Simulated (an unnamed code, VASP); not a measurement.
## Te2Mo in VASP and in the unnamed code

The input POSCAR:

```
Te2Mo
1.0
    3.5636797614      0.0000000000      0.0000000000
   -1.7818398807      3.0862372043      0.0000000000
    0.0000000000      0.0000000000     14.7197071926
Te Mo
4 2
Direct
    0.3333333333      0.6666666667      0.6284395073
    0.6666666667      0.3333333333      0.1284395073
    0.3333333333      0.6666666667      0.8715604927
    0.6666666667      0.3333333333      0.3715604927
    0.3333333333      0.6666666667      0.2500000000
    0.6666666667      0.3333333333      0.7500000000
```

File INCAR.step1:

```
PREC = Accurate
ENCUT = 520
ISMEAR = 0
SIGMA = 0.05
LREAL = False
LASPH = True
NELM = 150
ISPIN = 2
MAGMOM = 0 0 0 0 2 -2
LMAXMIX = 4
NBANDS = 39
GGA = PE
ALGO = Normal
EDIFF = 1E-4
LWAVE = True
LCHARG = False
```

File INCAR.step2:

```
PREC = Accurate
ENCUT = 520
EDIFF = 1E-6
ISMEAR = 0
SIGMA = 0.05
LREAL = False
LASPH = True
NELM = 150
ALGO = Normal
ISIF = 2
LWAVE = False
LCHARG = False
ISPIN = 2
MAGMOM = 0 0 0 0 2 -2
LORBIT = 11
LMAXMIX = 4
METAGGA = R2SCAN
LMIXTAU = True
NBANDS = 39
ISTART = 1
```

File KPOINTS:

```
Automatic mesh
0
Gamma
  8 8 2
```

Input for the unnamed code:

```yaml
crystal:
  lattice:
    - [3.5636797614, 0.0, 0.0]
    - [-1.7818398807, 3.0862372043, 0.0]
    - [0.0, 0.0, 14.7197071926]
  atoms:
    - { symbol: Te, position: [0.3333333333, 0.6666666667, 0.6284395073] }
    - { symbol: Te, position: [0.6666666667, 0.3333333333, 0.1284395073] }
    - { symbol: Te, position: [0.3333333333, 0.6666666667, 0.8715604927] }
    - { symbol: Te, position: [0.6666666667, 0.3333333333, 0.3715604927] }
    - { symbol: Mo, position: [0.3333333333, 0.6666666667, 0.25], spin: 2.0 }
    - { symbol: Mo, position: [0.6666666667, 0.3333333333, 0.75], spin: -2.0 }
basis:
  ecutwfc: 500
  ecutrho_ratio: 4
kpoints:
  mp_grid: { grid: [8, 8, 2] }
hamiltonian:
  xc: r2scan
scf:
  occupations: { method: gaussian, width: 0.05 }
output:
  forces: true
  stress: true
  eigenvalues: true
  populations: true
  write_density: true
  write_potential: true
  elf: true
  volumetric_format: npy
magnetization:
  spin_polarized: true
```

Alike in both runs: task single point; functional r2SCAN; k mesh 8 × 8 × 2; occupations gaussian, width 0.05 eV; collinear spin.

|  | VASP | unnamed code |
| --- | --- | --- |
| version | VASP 6.6.1 | unnamed code |
| potentials or method | VASP PAW PBE potentials, release 64 (Te, Mo_sv) | scalar-relativistic, plane waves, PAW |
| plane-wave cutoff (eV) | 520 | 500 |
| valence electrons in the cell | 52 | 92 |

VASP gave:

* gap on the k mesh at the Fermi level (eV): 1.12
* least direct gap on the mesh (eV): 1.26
* pressure (GPa): 0.1
* traceless stress, the component that is largest in VASP (GPa): 0.08
* rms of the force components (eV/Å): 0.013
* net moment per atom (μB): 0.00

Task: Estimate the unnamed code's values.

Result: gap on the k mesh at the Fermi level (eV): 1.12; least direct gap on the mesh (eV): 1.26; pressure (GPa): 0.0; traceless stress, the component that is largest in VASP (GPa): 0.02; rms of the force components (eV/Å): 0.001; net moment per atom (μB): 0.00.

VASP's potentials were made for PBE, not for r2SCAN. Atom by atom the forces differ by 0.012 eV/Å (rms over components). VASP's potentials hold 52 valence electrons a cell and the unnamed code's 92, so a difference there can come from the potentials and not from the codes. The unnamed code's warnings: seeded moment not kept.

Spin-orbit coupling is off throughout.

Cost of the runs:

|  | VASP | unnamed code |
| --- | --- | --- |
| wall time | not given | 94 s |
| run on | 1 core | 4 threads |
| processor | Intel Xeon 8259CL | Arm Neoverse V1 |
| launch command | `mpirun -np 1 vasp_std > vasp.out` | `dft run input.yaml --threads 4 --pin off --max-ram 7168MiB --backend cpu --events-out ev --progress --plain --runs-dir out` |

Each time is that of a single run on a shared host, so it is rough. A run may also have computed things that aren't shown. The unnamed code was a development build. These times show the scale of the cost.
